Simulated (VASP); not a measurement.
# SiO2 (P-1) in VASP: further runs

SiO2 is run at these levels: LDA; tasks: single point.

All numbers are computed with VASP 6.6.1; they aren't measurements. Logs are shortened: lines on timing, memory, paths and dates and some standing lists are left out, and cuts for length are marked.

## (1) The cell of the first run

The typed cell holds 12 atoms: a = 6.819 Å, b = 6.819 Å, c = 6.774 Å, α = 100.76°, β = 95.24°, γ = 135.04°.

## (2) Single point, LDA

INCAR

```
SYSTEM = SiO2
PREC = Accurate ; ENCUT = 520
EDIFF = 1E-6 ; ISMEAR = 0
SIGMA = 0.02 ; LREAL = .False.
LASPH = .True. ; NELM = 60
ALGO = Normal ; ISIF = 2
LWAVE = .False. ; LCHARG = .False.
NBANDS = 44
```

KPOINTS

```
regular mesh
0
Gamma
  6 6 6
  0 0 0
```

POSCAR

```
SiO2
1.0
   -4.4553296906      4.4553296906      2.6073622167
    4.4553296906     -4.4553296906      2.6073622167
    4.2083236483      4.7023357330     -2.4628085547
Si O
4 8
Direct
    0.1724006395      0.1876783426      0.3538783727
    0.8303491378      0.1841309923      0.0152733144
    0.1696508622      0.8158690077     -0.0152733144
    0.8275993605      0.8123216574      0.6461216273
    0.5000000000      0.5000000000      0.5000000000
    0.0000000000      0.5000000000      0.0000000000
    0.5000000000      0.0000000000      0.0000000000
    0.0000000000      0.0000000000      0.5000000000
    0.0018033815      0.2386192059      0.2366616897
    0.8182409815     -0.0032775575      0.8215396736
    0.1817590185      0.0032775575      0.1784603264
   -0.0018033815      0.7613807941      0.7633383103
```

Potentials or basis: VASP PAW LDA potentials, release 64 (Si, O).

On the command line:

```
cat potpaw_LDA.64/Si/POTCAR potpaw_LDA.64/O/POTCAR > POTCAR
mpirun -np 1 vasp_std > vasp.out
```

OUTCAR:

```text
SYSTEM = SiO2
   PREC = Accurate
   ENCUT = 520
   EDIFF = 1E-6
   ISMEAR = 0
   LREAL = .False.
   LASPH = .True.
   NELM = 60
   ISIF = 2

 ion  position               nearest neighbor table
   1  0.172  0.188  0.354-   8 1.60  11 1.60   5 1.61   9 1.62   2 3.10
   2  0.830  0.184  0.015-  10 1.60   6 1.60   7 1.60   9 1.62   1 3.10
   3  0.170  0.816  0.985-  11 1.60   6 1.60   7 1.60  12 1.62   4 3.10
   4  0.828  0.812  0.646-   8 1.60  10 1.60   5 1.61  12 1.62   3 3.10
   5  0.500  0.500  0.500-   1 1.61   4 1.61
   6  0.000  0.500  0.000-   2 1.60   3 1.60
   7  0.500  0.000  0.000-   2 1.60   3 1.60
   8  0.000  0.000  0.500-   1 1.60   4 1.60
   9  0.002  0.239  0.237-   1 1.62   2 1.62
  10  0.818  0.997  0.822-   4 1.60   2 1.60
  11  0.182  0.003  0.178-   1 1.60   3 1.60
  12  0.998  0.761  0.763-   4 1.62   3 1.62

  LATTYP: Found a triclinic cell.
 ALAT       =     5.2147244334
 B/A-ratio  =     3.4526275067
 C/A-ratio  =     1.3201851877
 COS(alpha) =     0.0050884412
 COS(beta)  =     0.3997320169
 COS(gamma) =     0.8608747125

  Lattice vectors:

 A1 = (   0.0000000000,   0.0000000000,   5.2147244334)
 A2 = (   0.2470060423,  -9.1576654236,  15.4996196382)
 A3 = (   4.2083236483,   4.7023357330,   2.7519158787)

Analysis of symmetry for initial positions (statically):
=====================================================================
 Subroutine PRICEL returns:
 Original cell was already a primitive cell.

 Routine SETGRP: Setting up the symmetry group for a
 triclinic supercell.

 Subroutine GETGRP returns: Found  2 space group operations
 (whereof  2 operations were pure point group operations)
 out of a pool of  2 trial point group operations.

The static configuration has the point symmetry S_2 .

Analysis of symmetry for dynamics (positions and initial velocities):
=====================================================================
 Subroutine PRICEL returns:
 Original cell was already a primitive cell.

 Routine SETGRP: Setting up the symmetry group for a
 triclinic supercell.

 Subroutine GETGRP returns: Found  2 space group operations
 (whereof  2 operations were pure point group operations)
 out of a pool of  2 trial point group operations.

The dynamic configuration has the point symmetry S_2 .

 Subroutine INISYM returns: Found  2 space group operations
 (whereof  2 operations are pure point group operations),
 and found     1 'primitive' translations

----------------------------------------------------------------------------------------

                                     Primitive cell

  volume of cell :     207.0242

  direct lattice vectors                    reciprocal lattice vectors
    -4.455329691  4.455329691  2.607362217    -0.006221826  0.106003314  0.191764687
     4.455329691 -4.455329691  2.607362217     0.112225140 -0.000000000  0.191764687
     4.208323648  4.702335733 -2.462808555     0.112225140  0.112225140  0.000000000

  length of vectors
     6.818963487  6.818963487  6.774022088     0.219201070  0.222189508  0.158710316

  position of ions in fractional coordinates (direct lattice)
     0.172400639  0.187678343  0.353878373
     0.830349138  0.184130992  0.015273314
     0.169650862  0.815869008  0.984726686
     0.827599361  0.812321657  0.646121627
     0.500000000  0.500000000  0.500000000
     1.000000000  0.500000000  0.000000000
     0.500000000  0.000000000  0.000000000
     0.000000000  1.000000000  0.500000000
     0.001803381  0.238619206  0.236661690
     0.818240981  0.996722443  0.821539674
     0.181759019  0.003277557  0.178460326
     0.998196619  0.761380794  0.763338310

  ion indices of the primitive-cell ions
   primitive index   ion index
                 1           1
                 2           2
                 3           3
                 4           4
                 5           5
                 6           6
                 7           7
                 8           8
                 9           9
                10          10
                11          11
                12          12

----------------------------------------------------------------------------------------

 KPOINTS: regular mesh

Automatic generation of k-mesh.
 Grid dimensions read from file:
 generate k-points for:    6    6    6

 Generating k-lattice:

  Cartesian coordinates                     Fractional coordinates (reciprocal lattice)
    -0.001036971  0.017667219  0.031960781     0.166666667  0.000000000  0.000000000
     0.018704190 -0.000000000  0.031960781     0.000000000  0.166666667  0.000000000
     0.018704190  0.018704190  0.000000000     0.000000000  0.000000000  0.166666667

  Length of vectors
     0.036533512  0.037031585  0.026451719

  Shift w.r.t. Gamma in fractional coordinates (k-lattice)
     0.000000000  0.000000000  0.000000000

 Subroutine IBZKPT returns following result:
 ===========================================

 Found    112 irreducible k-points:

 Following reciprocal coordinates:
            Coordinates               Weight
  0.000000  0.000000  0.000000      1.000000
  0.166667  0.000000  0.000000      2.000000
  0.333333  0.000000 -0.000000      2.000000
  0.500000  0.000000  0.000000      1.000000
  0.000000  0.166667  0.000000      2.000000
  0.166667  0.166667  0.000000      2.000000
[... 16 lines left out ...]
  0.333333  0.000000  0.166667      2.000000
  0.500000  0.000000  0.166667      2.000000
 [... further k-points ...]
   k-points           NKPTS =    112   k-points in BZ     NKDIM =    112   number of bands    NBANDS=     44
   number of dos      NEDOS =    301   number of ions     NIONS =     12
   total plane-waves  NPLWV = 145800
   dimension x,y,z NGX =    54 NGY =   54 NGZ =   50
   dimension x,y,z NGXF=   108 NGYF=  108 NGZF=  100
   ions per type =               4   8
   NGX,Y,Z   is equivalent  to a cutoff of  13.17, 13.17, 12.27 a.u.
   NGXF,Y,Z  is equivalent  to a cutoff of  26.33, 26.33, 24.54 a.u.
 SYSTEM =  SiO2
   PREC   = accura    normal or accurate (medium, high low for compatibility)
   ISTART =      0    job   : 0-new  1-cont  2-samecut
   ICHARG =      2    charge: 1-file 2-atom 10-const
   ISPIN  =      1    spin polarized calculation?
   LNONCOLLINEAR =      F non collinear calculations
   LSORBIT =      F    spin-orbit coupling
   LASPH  =      T    aspherical Exc in radial PAW
   ENCUT  =  520.0 eV  38.22 Ry    6.18 a.u.  12.68 12.68 12.60*2*pi/ulx,y,z
   NELM   =     60;   NELMIN=  2; NELMDL= -5     # of ELM steps
   EDIFF  = 0.1E-05   stopping-criterion for ELM
   LREAL  =      F    real-space projection
   EDIFFG = 0.1E-04   stopping-criterion for IOM
   NSW    =      0    number of steps for IOM
   IBRION =     -1    ionic relax: 0-MD 1-quasi-New 2-CG
   NFREE  =      0    steps in history (QN), initial steepest desc. (CG)
   ISIF   =      2    stress and relaxation
   ISYM   =      2    0-nonsym 1-usesym 2-fastsym
   POTIM  = 0.5000    time-step for ionic-motion
   TEBEG  =    0.0;   TEEND  =   0.0 temperature during run
   PSTRESS=    0.0 pullay stress
   NELECT =      64.0000    total number of electrons
   NUPDOWN=      -1.0000    fix difference up-down
   EMIN   =  10.00;   EMAX   =-10.00  energy-range for DOS
   EFERMI =   0.00;   METHOD = LEGACY
   ISMEAR =     0;   SIGMA  =   0.02  broadening in eV -4-tet -1-fermi 0-gaus
   EFERMI_NEDOS =   21; number of points for ismear=-14 and -15
   IALGO  =     38    algorithm
   IMIX   =      4    mixing-type and parameters
     AMIX     =   0.40;   BMIX     =  1.00
     AMIX_MAG =   1.60;   BMIX_MAG =  1.00
  volume/ion in A,a.u.               =      17.25       116.42
  Fermi-wavevector in a.u.,A,eV,Ry     =   1.106949  2.091831 16.671724  1.225337
  Thomas-Fermi vector in A             =   2.243457
   LORBIT       =      0    0 simple, 1 ext, 2 COOP (PROOUT), +10 PAW based schemes
   GGA     = CA    functional components
   LHFCALC =     F    Hartree Fock is set to
   AEXX    =    0.0000 exact exchange contribution
   IVDW    =     0    specifies the selected vdW correction
   LEPSILON=     F    determine dielectric tensor
   LRPA    =     F    only Hartree local field effects (RPA)
 non-spin polarized calculation
 Gauss-broadening in eV      SIGMA  =   0.02
  energy-cutoff  :      520.00
  volume of cell :      207.02
 maximum number of plane-waves:      5596
 NGX is ok and might be reduce to    54
   NGX = 25   NGY = 25   NGZ = 25

 number of electron      64.0000011 magnetization

 Free energy of the ion-electron system (eV)
  ---------------------------------------------------
  ext. energy  EPLUGINS =         0.00000000
  ---------------------------------------------------
  free energy    TOTEN  =      -103.58642120 eV

  energy without entropy =     -103.58642120  energy(sigma->0) =     -103.58642120

 E-fermi :  -1.0949     XC(G=0):  -7.8598

 val. band max:       -1.2511211481   @ k =   0.5000   0.5000   0.5000
 cond. band min:       4.0517621540   @ k =   0.0000   0.0000   0.0000
 fundamental gap:      5.3028833021
 Fermi energy:        -1.0949115490

 k-point     1 :       0.0000    0.0000    0.0000
  band No.  band energies     occupation
      1     -20.4904      2.00000
      2     -19.5972      2.00000
      3     -19.0366      2.00000
      4     -19.0263      2.00000
      5     -18.4482      2.00000
      6     -18.3910      2.00000
[... 36 lines left out ...]
     43       9.8132      0.00000
     44       9.8357      0.00000

 k-point     2 :       0.1667    0.0000    0.0000
  band No.  band energies     occupation
      1     -20.4225      2.00000
      2     -19.5874      2.00000
      3     -19.1390      2.00000
      4     -19.0362      2.00000
      5     -18.4379      2.00000
      6     -18.3923      2.00000
[... 1026 lines left out ...]
 k-point    24 :       0.5000    0.0000    0.1667
  band No.  band energies     occupation
      1     -20.0914      2.00000
      2     -19.5866      2.00000
      3     -19.5539      2.00000
      4     -19.0547      2.00000
      5     -18.4337      2.00000
      6     -18.4096      2.00000
[... 36 lines left out ...]
     43       9.4305      0.00000
     44       9.7902      0.00000

 [... further k-points ...]

------------------------ aborting loop because EDIFF is reached ----------------------------------------

  FORCE on cell =-STRESS in cart. coord.  units (eV):
  Direction    XX          YY          ZZ          XY          YZ          ZX
  --------------------------------------------------------------------------------------
  -------------------------------------------------------------------------------------
  Total       -0.2114521     -3.2442893     -1.5000559     -0.0097342     -1.0583412     -0.9234250
  in kB       -1.6364457    -25.1078255    -11.6090575     -0.0753338     -8.1905909     -7.1464631
  external PRESSURE =     -12.7844429 kB  Pullay stress =       0.0000000 kB

 VOLUME and BASIS-vectors are now :
 -----------------------------------------------------------------------------
  energy-cutoff  :      520.00
  volume of cell :      207.02
      direct lattice vectors                 reciprocal lattice vectors
    -4.455329691  4.455329691  2.607362217    -0.006221826  0.106003314  0.191764687
     4.455329691 -4.455329691  2.607362217     0.112225140 -0.000000000  0.191764687
     4.208323648  4.702335733 -2.462808555     0.112225140  0.112225140  0.000000000

 POSITION                                       TOTAL-FORCE (eV/Angst)
 -----------------------------------------------------------------------------------
      1.55730      1.59599      0.06732         0.020245      0.019512      0.004462
     -2.81484      2.95094      2.60750         0.021347     -0.017733     -0.000174
      7.02316      1.75140      0.14441        -0.021347      0.017733      0.000174
      2.65102      3.10635      2.68459        -0.020245     -0.019512     -0.004462
      2.10416      2.35117      1.37596         0.000000      0.000000      0.000000
      2.22766     -2.22766      1.30368         0.000000     -0.000000      0.000000
     -2.22766      2.22766      1.30368         0.000000      0.000000      0.000000
      2.10416      2.35117     -1.23140         0.000000      0.000000      0.000000
      2.05104      0.05777      0.04402         0.016255      0.000248      0.000633
      4.25250      3.06796      2.70897        -0.000668      0.005332     -0.000523
     -0.04417      1.63437      0.04294         0.000668     -0.005332      0.000523
      2.15728      4.64457      2.70790        -0.016255     -0.000248     -0.000633
 -----------------------------------------------------------------------------------
    total drift:                               -0.000000     -0.000000      0.000000

  FREE ENERGIE OF THE ION-ELECTRON SYSTEM (eV)
  ---------------------------------------------------
  free  energy   TOTEN  =      -103.5864211953 eV

  energy  without entropy=     -103.5864211953  energy(sigma->0) =     -103.58642120
```

Wall time 33 min (1 thread of Oxide Virtual Turin-like, shared host); peak memory 0.73 GiB.

What came out:

```yaml
Free_energy: -103.5864 eV
Pressure: -1.3 GPa
Largest_force: 0.028 eV/Å
Band_gap_on_the_k_mesh: 5.30 eV (least direct gap 5.32 eV)
```

Forces on the atoms (eV/Å):
```
Si   0.020  0.020  0.004
Si   0.021 -0.018  0.000
Si  -0.021  0.018  0.000
Si  -0.020 -0.020 -0.004
O    0.000  0.000  0.000
O    0.000  0.000  0.000
O    0.000  0.000  0.000
O    0.000  0.000  0.000
O    0.016  0.000  0.001
O   -0.001  0.005 -0.001
O    0.001 -0.005  0.001
O   -0.016  0.000 -0.001
```

A k mesh can miss the band edges.

## (3) Single point, LDA

INCAR

```
SYSTEM = SiO2
ALGO = Normal ; EDIFF = 1E-6
ENCUT = 520 ; ISIF = 2
ISMEAR = 0 ; LASPH = .True.
LCHARG = .True. ; LELF = .True.
LREAL = .False. ; LVHAR = .True.
LWAVE = .False. ; NBANDS = 44
NELM = 60 ; PREC = Accurate
SIGMA = 0.02
```

KPOINTS

```
k-points
0
Gamma
  6 6 6
  0 0 0
```

POSCAR

```
SiO2
1.0
   -4.4553296906      4.4553296906      2.6073622167
    4.4553296906     -4.4553296906      2.6073622167
    4.2906589957      4.6200003855     -2.5109931087
Si O
4 8
Direct
    0.1733113728      0.1846321813      0.3537794962
    0.8285957566      0.1823297914      0.0113202768
    0.1714042434      0.8176702086     -0.0113202768
    0.8266886272      0.8153678187      0.6462205038
    0.5000000000      0.5000000000      0.5000000000
    0.0000000000      0.5000000000      0.0000000000
    0.5000000000      0.0000000000      0.0000000000
    0.0000000000      0.0000000000      0.5000000000
    0.0013427938      0.2320209461      0.2306165881
    0.8123909016     -0.0020859541      0.8144921145
    0.1876090984      0.0020859541      0.1855078855
   -0.0013427938      0.7679790539      0.7693834119
```

Potentials or basis: VASP PAW LDA potentials, release 64 (Si, O).

On the command line:

```
cat potpaw_LDA.64/Si/POTCAR potpaw_LDA.64/O/POTCAR > POTCAR
mpirun -np 1 vasp_std > vasp.out
```

Run time: 42 min. Hardware: 1 thread of Oxide Virtual Turin-like, shared host; peak memory 0.73 GiB.

The run converged. Its results:

* Free energy: -103.6126 eV
* Pressure: -0.6 GPa
* Largest force: 0.029 eV/Å
* Band gap on the k mesh: 5.32 eV (least direct gap 5.33 eV)

Forces in eV/Å, atoms in the order of the input:
```
Si   0.020  0.021  0.003
Si   0.021 -0.020  0.000
Si  -0.021  0.020  0.000
Si  -0.020 -0.021 -0.003
O    0.000  0.000  0.000
O    0.000  0.000  0.000
O    0.000  0.000  0.000
O    0.000  0.000  0.000
O    0.013  0.000  0.000
O    0.000  0.003  0.000
O    0.000 -0.003  0.000
O   -0.013  0.000  0.000
```

Stress tensor (GPa, compression positive):
```
-0.13 -0.01 -0.49
-0.01 -1.08 -0.54
-0.49 -0.54 -0.49
```

Levels at points of the mesh, in eV from the valence-band top:
| k point | band 28 | band 29 | band 30 | band 31 | band 32 | band 33 | band 34 | band 35 | band 36 | band 37 |
| --- | --- | --- | --- | --- | --- | --- | --- | --- | --- | --- |
| (0.00, 0.00, 0.00) | -1.19 | -0.90 | -0.67 | -0.04 | -0.01 | 5.32 | 8.19 | 8.46 | 8.66 | 9.15 |
| (0.50, 0.00, 0.00) | -1.22 | -1.14 | -0.83 | -0.54 | -0.26 | 7.56 | 7.58 | 8.55 | 8.73 | 9.29 |
| (0.00, 0.50, 0.00) | -1.13 | -1.12 | -0.85 | -0.64 | -0.30 | 7.57 | 7.60 | 8.56 | 8.71 | 9.05 |
| (0.50, 0.50, 0.00) | -0.78 | -0.48 | -0.43 | -0.38 | -0.24 | 6.46 | 6.85 | 8.51 | 8.70 | 9.31 |
| (0.00, 0.00, 0.50) | -0.78 | -0.47 | -0.43 | -0.38 | -0.24 | 6.46 | 6.85 | 8.51 | 8.70 | 9.31 |
| (0.50, 0.00, 0.50) | -1.14 | -1.12 | -0.78 | -0.68 | -0.30 | 7.58 | 7.61 | 8.52 | 8.89 | 8.99 |
| (0.00, 0.50, 0.50) | -1.22 | -1.16 | -0.75 | -0.58 | -0.27 | 7.53 | 7.62 | 8.52 | 8.91 | 9.26 |
| (0.50, 0.50, 0.50) | -1.04 | -1.03 | -0.21 | -0.01 | 0.00 | 7.46 | 7.51 | 7.55 | 7.97 | 8.37 |

## (4) Single point, LDA

INCAR

```
SYSTEM = SiO2
ALGO = Normal ; EDIFF = 1E-6
ENCUT = 520 ; ISIF = 2
ISMEAR = 0 ; LASPH = .True.
LCHARG = .False. ; LREAL = .False.
LWAVE = .False. ; NBANDS = 44
NELM = 100 ; PREC = Accurate
SIGMA = 0.02
```

KPOINTS is that of step 3.

POSCAR

```
SiO2
1.0
   -4.4553296906      4.4553296906      2.6073622167
    4.4553296906     -4.4553296906      2.6073622167
    4.3729943432      4.5376650381     -2.5591776627
Si O
4 8
Direct
    0.1746974117      0.1811920549      0.3537962046
    0.8262951158      0.1800806827      0.0064938298
    0.1737048842      0.8199193173     -0.0064938298
    0.8253025883      0.8188079451      0.6462037954
    0.5000000000      0.5000000000      0.5000000000
    0.0000000000      0.5000000000      0.0000000000
    0.5000000000      0.0000000000      0.0000000000
    0.0000000000      0.0000000000      0.5000000000
    0.0007446133      0.2229465527      0.2221868866
    0.8040521357     -0.0009792661      0.8050385579
    0.1959478643      0.0009792661      0.1949614421
   -0.0007446133      0.7770534473      0.7778131134
```

On the command line:

```
cat potpaw_LDA.64/Si/POTCAR potpaw_LDA.64/O/POTCAR > POTCAR
mpirun -np 1 vasp_std > vasp.out
```

Run time: 31 min. Hardware: 1 thread of Oxide Virtual Turin-like, shared host; peak memory 0.74 GiB.

The run converged. Its results:

```
Free energy            : -103.6213 eV
Pressure               : 0.1 GPa
Largest force          : 0.033 eV/Å
Band gap on the k mesh : 5.33 eV (least direct gap 5.33 eV)
```

Forces in eV/Å, atoms in the order of the input:
```
Si   0.020  0.025  0.001
Si   0.021 -0.025  0.000
Si  -0.021  0.025  0.000
Si  -0.020 -0.025 -0.001
O    0.000  0.000  0.000
O    0.000  0.000  0.000
O    0.000  0.000  0.000
O    0.000  0.000  0.000
O    0.012  0.000  0.000
O    0.000 -0.001  0.000
O    0.000  0.001  0.000
O   -0.012  0.000  0.000
```

Stress tensor (GPa, compression positive):
```
 0.08 -0.01 -0.25
-0.01  0.06 -0.26
-0.25 -0.26  0.10
```

Levels at points of the mesh, in eV from the valence-band top:
```csv
k point,band 30,band 31,band 32,band 33,band 34,band 35
"(0.00, 0.00, 0.00)",-0.70,-0.04,-0.01,5.33,8.21,8.44
"(0.50, 0.00, 0.00)",-0.81,-0.57,-0.26,7.57,7.58,8.52
"(0.00, 0.50, 0.00)",-0.84,-0.63,-0.29,7.57,7.59,8.56
"(0.50, 0.50, 0.00)",-0.42,-0.40,-0.26,6.45,6.86,8.53
"(0.00, 0.00, 0.50)",-0.42,-0.40,-0.26,6.45,6.86,8.53
"(0.50, 0.00, 0.50)",-0.81,-0.66,-0.29,7.58,7.59,8.54
"(0.00, 0.50, 0.50)",-0.77,-0.59,-0.27,7.57,7.59,8.51
"(0.50, 0.50, 0.50)",-0.20,-0.02,0.00,7.44,7.57,7.57
```

A k mesh can miss the band edges.

## (5) Overview

```tsv
cell	gap on the mesh (eV)	pressure (GPa)	largest force (eV/Å)
a = 6.819, b = 6.819, c = 6.774 Å, angles 100.8, 95.2, 135.0°, 12 atoms, atomic positions A	5.30	-1.3	0.03
a = 6.819, b = 6.819, c = 6.787 Å, angles 100.0, 96.3, 135.0°, 12 atoms, atomic positions B	5.32	-0.6	0.03
a = 6.819, b = 6.819, c = 6.802 Å, angles 99.2, 97.4, 135.0°, 12 atoms, atomic positions C	5.33	0.1	0.03
```

Alike in all rows: task single point; level LDA; potentials or basis VASP PAW LDA potentials, release 64 (Si, O); no spin polarisation; k mesh 6 × 6 × 6; cutoff (eV) 520; smearing gaussian 0.02 eV.

Total energies depend on the potentials used, so only differences within one code and one set of settings carry meaning.
